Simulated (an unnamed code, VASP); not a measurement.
Given: the input of a run of the unnamed code on BaTiO3.

File input.yaml:

```yaml
crystal:
  lattice:
    - [3.9998, 0.0, 0.0]
    - [0.0, 3.9998, 0.0]
    - [0.0, 0.0, 4.018]
  atoms:
    - { symbol: Ba, position: [0.9955672, 0.99064074, 0.00350343] }
    - { symbol: Ti, position: [0.50253669, 0.49192337, 0.46876577] }
    - { symbol: O, position: [0.47921894, 0.51432389, 0.00640652] }
    - { symbol: O, position: [0.50273092, 0.003299, 0.50938249] }
    - { symbol: O, position: [0.01994626, 0.499813, 0.5399418] }
hamiltonian:
  xc: pbesol
  pseudopotentials: { kind: paw }
kpoints:
  mp_grid: { grid: [7, 7, 7] }
scf:
  occupations: { method: fermi_dirac, width: 0.05 }
output:
  forces: true
  stress: true
  eigenvalues: true
relax:
  f_tol: 0.01
  max_steps: 40
  cell: { stress_tol: 0.05 }
```

Potentials or basis: unnamed-code PAW.

Command:

```console
$ dft run input.yaml --threads 2 --pin off --max-ram 5632MiB --backend cpu --events-out ev --progress --plain --runs-dir out
```

Q: Set up the same calculation for VASP 6.6.1. Potentials there: VASP PAW PBE potentials, release 64 (Ba_sv, Ti_sv, O).

A: As run (the cutoff follows the program's own potentials):

INCAR

```
SYSTEM = BaTiO3
PREC     = Accurate       ! precision mode
ENCUT    = 600            ! plane-wave cutoff, eV
EDIFF    = 1E-7           ! SCF threshold, eV
ISMEAR   = -1             ! smearing method
SIGMA    = 0.05           ! smearing width, eV
LREAL    = .False.        ! projectors in reciprocal space
LASPH    = .True.         ! aspherical terms in the spheres
NELM     = 120            ! most SCF steps
ALGO     = Normal         ! electronic algorithm
ISIF     = 3              ! what is computed and relaxed
LWAVE    = .False.        ! write WAVECAR
LCHARG   = .False.        ! write CHGCAR
GGA      = PS             ! functional
IBRION   = 2              ! ionic algorithm
NSW      = 60             ! ionic steps
EDIFFG   = -0.01          ! ionic threshold
GGA_COMPAT= .False.      
NELMIN   = 4
```

Contents of KPOINTS:

```
regular mesh
0
Gamma
  7 7 7
  0 0 0
```

File POSCAR:

```
BaTiO3
1.0
    3.9998000000      0.0000000000      0.0000000000
    0.0000000000      3.9998000000      0.0000000000
    0.0000000000      0.0000000000      4.0180000000
Ba Ti O
1 1 3
Direct
    0.9955672000      0.9906407400      0.0035034300
    0.5025366900      0.4919233700      0.4687657700
    0.4792189400      0.5143238900      0.0064065200
    0.5027309200      0.0032990000      0.5093824900
    0.0199462600      0.4998130000      0.5399418000
```

Potentials or basis: VASP PAW PBE potentials, release 64 (Ba_sv, Ti_sv, O).

Run with:

```bash
$ cat potpaw_PBE.64/Ba_sv/POTCAR potpaw_PBE.64/Ti_sv/POTCAR potpaw_PBE.64/O/POTCAR > POTCAR
$ mpirun -np 1 vasp_std > vasp.out
```

Both were run:

|  | VASP | unnamed code | unnamed code less VASP |
| --- | --- | --- | --- |
| gap on the k mesh at the Fermi level, each at its own relaxed structure (eV) | 2.32 | 2.38 | +0.063 |
| relaxed volume (Å³/atom) | 12.84 | 12.69 | -0.145 |
| relaxed length of the cell vector where the two differ most in proportion (Å) | 4.010 | 3.989 | -0.0205 |

VASP's potentials were made for PBE, not for PBEsol.

Neither program's run includes spin-orbit coupling. Noted on the unnamed code's run: odd divisions of the mesh miss points on the zone boundary, where band edges often lie, so the gap on the mesh can be too wide; the plane-wave basis is chosen anew once the cell has moved, so the energies of steps on either side of that aren't comparable.

Time and hardware:

- unnamed code: 178 s of wall time on 2 threads of an Arm Neoverse V1, started by `dft run input.yaml --threads 2 --pin off --max-ram 5632MiB --backend cpu --events-out ev --progress --plain --runs-dir out`.

Each time is that of a single run on a host shared with other jobs, which can slow it. The unnamed code's time covers its whole relaxation, of 10 steps. The unnamed code was a development build.
